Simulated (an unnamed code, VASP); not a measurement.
Two plane-wave programs on YP2

```
Y P
1.0
     1.60017   -2.81249    0.00000
     1.60017    2.81249    0.00000
     0.00000    0.00000    6.76083
Y P
1 2
Direct
  0.00000 0.00000 0.00000
  0.50000 0.00000 0.63303
  0.00000 0.50000 0.36697
```

Alike in both runs: task single point; functional PBEsol; k mesh 16 × 16 × 6; occupations gaussian, width 0.1 eV; no spin polarisation.

|  | VASP | unnamed code |
| --- | --- | --- |
| version | VASP 6.6.1 | unnamed code |
| potentials or method | VASP PAW PBE potentials, release 64 (Y_sv, P) | scalar-relativistic, plane waves, PAW |
| plane-wave cutoff (eV) | 520 | 420 |
| valence electrons in the cell | 21 | 21 |

```tsv
	VASP	unnamed code	unnamed code less VASP
gap on the k mesh at the Fermi level (eV)	none	none	-
pressure (GPa)	-6.8	-6.7	+0.02
traceless stress, the component that is largest in VASP (GPa)	-15.63	-15.67	-0.038
rms of the force components (eV/Å)	0.371	0.367	-0.0038
```

VASP's potentials were made for PBE, not for PBEsol. Atom by atom the forces differ by 0.004 eV/Å (rms over components). A gap of «none» marks a metal or a gap that the smearing closes. The functional is the same, so the differences come from potentials, cutoffs and numerics.

Run times:

|  | VASP | unnamed code |
| --- | --- | --- |
| wall time | not given | 17 s |
| run on | 1 core | 1 thread |
| processor | Intel Xeon Platinum 8124M (Skylake/Cascade Lake) | not recorded |
| launch command | `mpirun -np 1 vasp_std > vasp.out` | `dft run input.yaml --threads 1 --pin off --max-ram 1331MiB --backend cpu --events-out ev --progress --plain --runs-dir out` |

Each time is that of a single run on a shared host, so it is rough. A run may also have computed things that aren't shown. The unnamed code was a development build.
